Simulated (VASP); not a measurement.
Crystal: Cd3S5.

```
CELL_PARAMETERS angstrom
5.81785 0.00000 0.00000
-2.90892 5.03840 0.00000
0.00000 0.00000 7.94438
ATOMIC_POSITIONS crystal
Cd 0.58738 0.00000 0.50000
Cd 0.00000 0.58738 0.50000
Cd 0.41262 0.41262 0.50000
S 0.33333 0.66667 0.27413
S 0.33333 0.66667 0.72587
S 0.66667 0.33333 0.72587
S 0.66667 0.33333 0.27413
S 0.00000 0.00000 0.50000
```

The cell was generated, and may not be a known phase.

| Property | Result |
| --- | --- |
| Program | VASP 6.6.1 |
| Task | relaxation of cell and atoms |
| Functional | PBE |
| Potentials or basis | VASP PAW PBE potentials, release 64 (Cd, S) |
| Cutoff | 600 eV |
| k mesh | 3 × 3 × 2 |
| Occupations | gaussian, width 0.2 eV |
| Spin | no spin polarisation |

At the start: pressure 9.1 GPa; volume 29.11 Å³/atom.

How do energy, volume and symmetry change on relaxing?

Over 27 steps the energy falls by 473.2 meV/atom and the volume is 36.46 Å³/atom (+25.3 %); space group P-62m (No. 189, to 0.1 Å) before and after.

The path:
```
step  energy change (eV)  largest force (eV/Å)  pressure (GPa)  volume (Å³)
   1              0.0000                1.0987            9.11       232.87
   2             -0.9102                1.0406           -2.70       292.99
   3             -1.1090                0.5300           -0.21       271.57
   4             -1.3090                0.3932           -0.15       272.99
   5             -1.6214                0.5053            0.23       275.19
   6             -1.8542                1.3061            1.50       274.52
   7             -1.9923                1.2822            0.63       278.99
   8             -2.2121                1.2151           -1.49       291.39
   9             -2.3853                1.2745           -1.64       289.56
  10             -2.8755                1.2807           -1.90       283.36
  11             -1.7433                3.8485            0.87       267.79
  12             -2.9919                1.0998           -1.94       280.80
  13             -3.3740                0.8848           -0.41       267.50
  14             -3.4802                0.9721            1.38       256.92
  15             -3.6011                0.5607            1.12       256.18
  16             -3.6236                0.2347            1.10       256.42
  17             -3.6619                0.1998            0.14       262.60
  18             -3.6653                0.3052           -0.25       265.25
  19             -3.6928                0.2397           -0.10       266.88
  20             -3.7308                0.2736            0.42       271.64
  21             -3.7531                0.1689            0.03       277.64
  22             -3.7635                0.3192           -0.47       286.31
  23             -3.7734                0.2240           -0.33       288.21
  24             -3.7818                0.1363           -0.03       292.29
  25             -3.7818                0.1302           -0.05       292.07
  26             -3.7834                0.1018            0.02       291.97
  27             -3.7853                0.0416            0.20       291.68
```

Final structure:
```cif
data_structure
_symmetry_space_group_name_H-M 'P 1'
_symmetry_Int_Tables_number 1
_cell_length_a 7.2859
_cell_length_b 7.2859
_cell_length_c 6.3446
_cell_angle_alpha 90.000
_cell_angle_beta 90.000
_cell_angle_gamma 120.000
_cell_volume 291.68
loop_
_atom_site_label
_atom_site_type_symbol
_atom_site_fract_x
_atom_site_fract_y
_atom_site_fract_z
_atom_site_occupancy
Cd1 Cd 0.66521 0.00000 0.50000 1
Cd2 Cd 0.00000 0.66521 0.50000 1
Cd3 Cd 0.33479 0.33479 0.50000 1
S1 S 0.33333 0.66667 0.32173 1
S2 S 0.33333 0.66667 0.67827 1
S3 S 0.66667 0.33333 0.67827 1
S4 S 0.66667 0.33333 0.32173 1
S5 S 0.00000 0.00000 0.50000 1
```

Caveat: the volume moved by over 15 % at a fixed basis, so the end points are rough; the relaxation stopped at a loose force limit of 0.08 eV/Å, so its end isn't a converged minimum.

Timing: the PBE cell relaxation behind this (8 atoms in its input) took 44 min of wall time on one MPI rank of Intel Xeon 6975P-C (Granite Rapids). Launch command: `mpirun -np 1 vasp_std > vasp.out`. The host was shared with other jobs.
